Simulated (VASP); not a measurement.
# Sb (R-3m) in VASP: a series of runs, part 2 of 2

VASP 6.6.1. Earlier steps stand in the parts before.

### 5 Single point, PBE-based screened hybrid with 20 % exact exchange

File POSCAR:

```
Sb
1.0
    2.1542000000      1.2437279499      3.7580000000
   -2.1542000000      1.2437279499      3.7580000000
    0.0000000000     -2.4874558998      3.7580000000
Sb
2
Direct
    0.7665100000      0.7665100000      0.7665100000
    0.2334900000      0.2334900000      0.2334900000
```

File INCAR.step1:

```
ALGO = Normal
EDIFF = 1E-5
ENCUT = 520
GGA = PE
ISIF = 2
ISMEAR = -1
LASPH = True
LCHARG = False
LREAL = False
LWAVE = True
NBANDS = 12
NELM = 80
PREC = Accurate
SIGMA = 0.05
```

File INCAR.step2:

```
AEXX = 0.2
ALGO = Normal
EDIFF = 1E-7
ENCUT = 520
GGA = PE
HFSCREEN = 0.2
ISIF = 2
ISMEAR = -1
ISTART = 1
LASPH = True
LCHARG = False
LHFCALC = True
LREAL = False
LWAVE = False
NBANDS = 12
NELM = 80
PREC = Accurate
PRECFOCK = Normal
SIGMA = 0.05
```

File KPOINTS:

```
k-points
0
Gamma
  4 4 4
```

On the command line:

```console
$ cat potpaw_PBE.64/Sb/POTCAR > POTCAR
$ cp INCAR.step1 INCAR
$ mpirun -np 1 vasp_std > vasp.out
$ cp INCAR.step2 INCAR
$ mpirun -np 1 vasp_std > vasp.out
```

It took 24 min on 1 thread of Intel Xeon Platinum 8375C at 2.90GHz (Ice Lake), shared host; peak memory 0.3 GiB.

Results (log left out):

* Free energy: -9.7848 eV
* Pressure: 0.5 GPa
* Largest force: 0.318 eV/Å

Forces in eV/Å, atoms in the order of the input:
```
Sb   0.000  0.000  0.318
Sb   0.000  0.000 -0.318
```

Stress tensor (GPa, compression positive):
```
 0.72  0.00  0.00
 0.00  0.72  0.00
 0.00  0.00 -0.03
```

Levels at points of the mesh, in eV from the Fermi level:
| k point | band 2 | band 3 | band 4 | band 5 | band 6 | band 7 | band 8 | band 9 |
| --- | --- | --- | --- | --- | --- | --- | --- | --- |
| (0.00, 0.00, 0.00) | -4.90 | -2.15 | -1.86 | -1.86 | 2.58 | 3.28 | 3.28 | 5.68 |
| (0.50, 0.00, 0.00) | -10.33 | -2.02 | -1.88 | -0.18 | 0.16 | 0.57 | 0.86 | 8.34 |
| (0.50, 0.50, 0.00) | -8.50 | -5.81 | -4.00 | -3.88 | 1.96 | 5.70 | 6.29 | 7.85 |
| (0.50, 0.50, 0.50) | -9.63 | -1.34 | -1.34 | -0.15 | 0.45 | 0.45 | 1.44 | 7.76 |

Caveat: the k points lie up to 0.44 Å⁻¹ apart; the PAW data sets were made with another functional, which shifts forces and pressure a little; spin-orbit coupling is left out, which moves the levels of the heavy elements.

### 6 Single point, PBE-based screened hybrid with 25 % exact exchange

POSCAR is that of step 5.

File INCAR.step1:

```
PREC = Accurate ; ENCUT = 520
EDIFF = 1E-5 ; ISMEAR = -1
SIGMA = 0.05 ; LREAL = F
LASPH = T ; NELM = 100
ALGO = Normal ; ISIF = 2
LWAVE = T ; LCHARG = F
GGA = PE ; NBANDS = 12
```

File INCAR.step2:

```
PREC = Accurate ; ENCUT = 520
EDIFF = 1E-6 ; ISMEAR = -1
SIGMA = 0.05 ; LREAL = F
LASPH = T ; NELM = 100
ALGO = Normal ; ISIF = 2
LWAVE = F ; LCHARG = F
GGA = PE ; LHFCALC = T
AEXX = 0.25 ; HFSCREEN = 0.2
PRECFOCK = Normal ; ISTART = 1
NBANDS = 12
```

File KPOINTS:

```
regular mesh
0
Gamma
  4 4 4
```

Potentials or basis: VASP PAW PBE potentials, release 64 (Sb).

On the command line:

```console
$ cat potpaw_PBE.64/Sb/POTCAR > POTCAR
$ cp INCAR.step1 INCAR
$ mpirun -np 1 vasp_std > vasp.out
$ cp INCAR.step2 INCAR
$ mpirun -np 1 vasp_std > vasp.out
```

Run time: 19 min. Hardware: 1 thread of Intel Xeon Platinum 8375C at 2.90GHz (Ice Lake), shared host; peak memory 0.3 GiB.

It converged, with:

- Free energy: -10.2363 eV
- Pressure: -0.2 GPa
- Largest force: 0.410 eV/Å

Forces in eV/Å, atoms in the order of the input:
```
Sb   0.000  0.000  0.410
Sb   0.000  0.000 -0.410
```

Stress tensor (GPa, compression positive):
```
-0.03  0.00  0.00
 0.00 -0.03  0.00
 0.00  0.00 -0.61
```

Levels at points of the mesh, in eV from the Fermi level:
```
           k point  band 2  band 3  band 4  band 5  band 6  band 7  band 8  band 9
(0.00, 0.00, 0.00)   -4.99   -2.26   -1.96   -1.96    2.63    3.35    3.35    5.77
(0.50, 0.00, 0.00)  -10.57   -2.12   -1.98   -0.24    0.18    0.59    0.88    8.46
(0.50, 0.50, 0.00)   -8.70   -5.98   -4.14   -4.02    2.00    5.82    6.41    8.00
(0.50, 0.50, 0.50)   -9.86   -1.43   -1.43   -0.14    0.46    0.46    1.44    7.88
```

Caveat: the k points lie up to 0.44 Å⁻¹ apart; the PAW data sets were made with another functional, which shifts forces and pressure a little; spin-orbit coupling is left out, which moves the levels of the heavy elements.

### 7 Single point, PBE-based screened hybrid with 30 % exact exchange

POSCAR is that of step 6.

File INCAR.step1:

```
PREC = Accurate
ENCUT = 520
EDIFF = 1E-5
ISMEAR = -1
SIGMA = 0.05
LREAL = F
LASPH = T
NELM = 100
ALGO = Normal
ISIF = 2
LWAVE = T
LCHARG = F
NBANDS = 12
GGA = PE
```

File INCAR.step2:

```
PREC = Accurate
ENCUT = 520
EDIFF = 1E-7
ISMEAR = -1
SIGMA = 0.05
LREAL = F
LASPH = T
NELM = 100
ALGO = Normal
ISIF = 2
LWAVE = F
LCHARG = F
GGA = PE
LHFCALC = T
AEXX = 0.3
HFSCREEN = 0.2
PRECFOCK = Normal
NBANDS = 12
ISTART = 1
```

KPOINTS is that of step 6.

Potentials or basis: VASP PAW PBE potentials, release 64 (Sb).

On the command line:

```console
$ cat potpaw_PBE.64/Sb/POTCAR > POTCAR
$ cp INCAR.step1 INCAR
$ mpirun -np 1 vasp_std > vasp.out
$ cp INCAR.step2 INCAR
$ mpirun -np 1 vasp_std > vasp.out
```

OUTCAR:

```text
PREC = Accurate
   ENCUT = 520
   EDIFF = 1E-7
   ISMEAR = -1
   LREAL = F
   LASPH = T
   NELM = 100
   ISIF = 2
   GGA = PE
   LHFCALC = T
   AEXX = 0.3
   HFSCREEN = 0.2
   PRECFOCK = Normal
   ISTART = 1

 ion  position               nearest neighbor table
   1  0.767  0.767  0.767-   2 2.91   2 2.91   2 2.91   2 3.35   2 3.35   2 3.35
   2  0.233  0.233  0.233-   1 2.91   1 2.91   1 2.91   1 3.35   1 3.35   1 3.35

  LATTYP: Found a trigonal (rhomboedric) cell.
 ALAT       =     4.5066618304
 COS(alpha) =     0.5430253624

  Lattice vectors:

 A1 = (   2.1542000000,   1.2437279499,   3.7580000000)
 A2 = (  -2.1542000000,   1.2437279499,   3.7580000000)
 A3 = (   0.0000000000,  -2.4874558998,   3.7580000000)

Analysis of symmetry for initial positions (statically):
=====================================================================
 Subroutine PRICEL returns:
 Original cell was already a primitive cell.

 Routine SETGRP: Setting up the symmetry group for a
 trigonal (rhombohedral) supercell.

 Subroutine GETGRP returns: Found 12 space group operations
 (whereof 12 operations were pure point group operations)
 out of a pool of 12 trial point group operations.

The static configuration has the point symmetry D_3d.

Analysis of symmetry for dynamics (positions and initial velocities):
=====================================================================
 Subroutine PRICEL returns:
 Original cell was already a primitive cell.

 Routine SETGRP: Setting up the symmetry group for a
 trigonal (rhombohedral) supercell.

 Subroutine GETGRP returns: Found 12 space group operations
 (whereof 12 operations were pure point group operations)
 out of a pool of 12 trial point group operations.

The dynamic configuration has the point symmetry D_3d.

[... 117 lines left out ...]
   NKREDZ  =     1    reduce k-point grid by
   AEXX    =    0.3000 exact exchange contribution
   HFSCREEN=    0.2000 screening length (either q_TF or 0.3 A-1)
   HFSCREENC=   0.2000 screening length for correlation (either q_TF or 0.3 A-1)
   ENCUTFOCK=  -1.0 apply spherical cutoff to Coloumb kernel
   IVDW    =     0    specifies the selected vdW correction
   LEPSILON=     F    determine dielectric tensor
   LRPA    =     F    only Hartree local field effects (RPA)
 non-spin polarized calculation
  energy-cutoff  :      520.00
  volume of cell :       60.41
 maximum number of plane-waves:      1636
 NGX is ok and might be reduce to    36

 number of electron      10.0000000 magnetization

 Free energy of the ion-electron system (eV)
  ---------------------------------------------------
  ext. energy  EPLUGINS =         0.00000000
  ---------------------------------------------------
  free energy    TOTEN  =       -10.73196661 eV

  energy without entropy =      -10.73109557  energy(sigma->0) =      -10.73153109

 E-fermi :   6.9365     XC(G=0):  -7.6273

 val. band max:        6.7948719984   @ k =   0.5000   0.5000   0.5000
 cond. band min:       7.1301147285   @ k =   0.5000  -0.0000   0.0000
 fundamental gap:      0.3352427301
 Fermi energy:         6.9364646282

 k-point     1 :       0.0000    0.0000    0.0000
  band No.  band energies     occupation
      1      -7.3733      2.00000
      2       1.8438      2.00000
      3       4.5556      2.00000
      4       4.8634      2.00000
      5       4.8634      2.00000
      6       9.6011      0.00000
      7      10.3387      0.00000
      8      10.3387      0.00000
      9      12.7759      0.00000
     10      12.7759      0.00000
     11      12.9648      0.00000
     12      14.4258      0.00000
[... 166 lines left out ...]
 k-point    13 :       0.5000    0.5000    0.5000
  band No.  band energies     occupation
      1      -5.6280      2.00000
      2      -3.1684      2.00000
      3       5.4003      2.00000
      4       5.4003      2.00000
      5       6.7949      1.88875
      6       7.3889      0.00024
      7       7.3889      0.00024
      8       8.3620      0.00000
      9      14.9217      0.00000
     10      16.5516      0.00000
     11      16.5516      0.00000
     12      17.1335      0.00000

------------------------ aborting loop because EDIFF is reached ----------------------------------------

  FORCE on cell =-STRESS in cart. coord.  units (eV):
  Direction    XX          YY          ZZ          XY          YZ          ZX
  --------------------------------------------------------------------------------------
  -------------------------------------------------------------------------------------
  Total       -0.3162000     -0.3162000     -0.4647294      0.0000000      0.0000000      0.0000000
  in kB       -8.3859647     -8.3859647    -12.3251250      0.0000000      0.0000000      0.0000000
  external PRESSURE =      -9.6990181 kB  Pullay stress =       0.0000000 kB

 VOLUME and BASIS-vectors are now :
 -----------------------------------------------------------------------------
  energy-cutoff  :      520.00
  volume of cell :       60.41
      direct lattice vectors                 reciprocal lattice vectors
     2.154200000  1.243727950  3.758000000     0.232104726  0.134005726  0.088699663
    -2.154200000  1.243727950  3.758000000    -0.232104726  0.134005726  0.088699663
     0.000000000 -2.487455900  3.758000000     0.000000000 -0.268011452  0.088699663

 POSITION                                       TOTAL-FORCE (eV/Angst)
 -----------------------------------------------------------------------------------
      0.00000      0.00000      8.64163         0.000000      0.000000      0.512858
      0.00000      0.00000      2.63237         0.000000     -0.000000     -0.512858
 -----------------------------------------------------------------------------------
    total drift:                               -0.000000     -0.000000      0.000000

  FREE ENERGIE OF THE ION-ELECTRON SYSTEM (eV)
  ---------------------------------------------------
  free  energy   TOTEN  =       -10.7319666082 eV

  energy  without entropy=      -10.7310955683  energy(sigma->0) =      -10.73153109
```

It took 28 min on 1 thread of Intel Xeon Platinum 8375C at 2.90GHz (Ice Lake), shared host; peak memory 0.3 GiB.

Results:

- Free energy: -10.7320 eV
- Pressure: -1.0 GPa
- Largest force: 0.513 eV/Å

Forces in eV/Å, atoms in the order of the input:
```
Sb   0.000  0.000  0.513
Sb   0.000  0.000 -0.513
```

Levels at points of the mesh, in eV from the Fermi level:
| k point | band 2 | band 3 | band 4 | band 5 | band 6 | band 7 | band 8 | band 9 |
| --- | --- | --- | --- | --- | --- | --- | --- | --- |
| (0.00, 0.00, 0.00) | -5.09 | -2.38 | -2.07 | -2.07 | 2.66 | 3.40 | 3.40 | 5.84 |
| (0.50, 0.00, 0.00) | -10.82 | -2.24 | -2.09 | -0.31 | 0.19 | 0.61 | 0.88 | 8.57 |
| (0.50, 0.50, 0.00) | -8.90 | -6.16 | -4.29 | -4.17 | 2.03 | 5.92 | 6.51 | 8.13 |
| (0.50, 0.50, 0.50) | -10.10 | -1.54 | -1.54 | -0.14 | 0.45 | 0.45 | 1.43 | 7.99 |

Caveat: the k points lie up to 0.44 Å⁻¹ apart; the PAW data sets were made with another functional, which shifts forces and pressure a little; spin-orbit coupling is left out, which moves the levels of the heavy elements.

### 8 Overview

| level | share of exact exchange | pressure (GPa) | largest force (eV/Å) |
| --- | --- | --- | --- |
| PBE-based screened hybrid with 5 % exact exchange | 0.05 | 2.3 | 0.10 |
| PBE-based screened hybrid with 10 % exact exchange | 0.1 | 1.7 | 0.16 |
| PBE-based screened hybrid with 15 % exact exchange | 0.15 | 1.1 | 0.24 |
| PBE-based screened hybrid with 20 % exact exchange | 0.2 | 0.5 | 0.32 |
| PBE-based screened hybrid with 25 % exact exchange | 0.25 | -0.2 | 0.41 |
| PBE-based screened hybrid with 30 % exact exchange | 0.3 | -1.0 | 0.51 |

Alike in all rows: task single point; potentials or basis VASP PAW PBE potentials, release 64 (Sb); no spin polarisation; cell as given; k mesh 4 × 4 × 4; cutoff (eV) 520; smearing fermi-dirac 0.05 eV.

Caveats: all runs use coarse meshes; the PAW data sets were made with another functional, which shifts forces and pressure a little; spin-orbit coupling is left out, which moves the levels of the heavy elements.

Absolute energies hang on the potentials; compare differences alone.
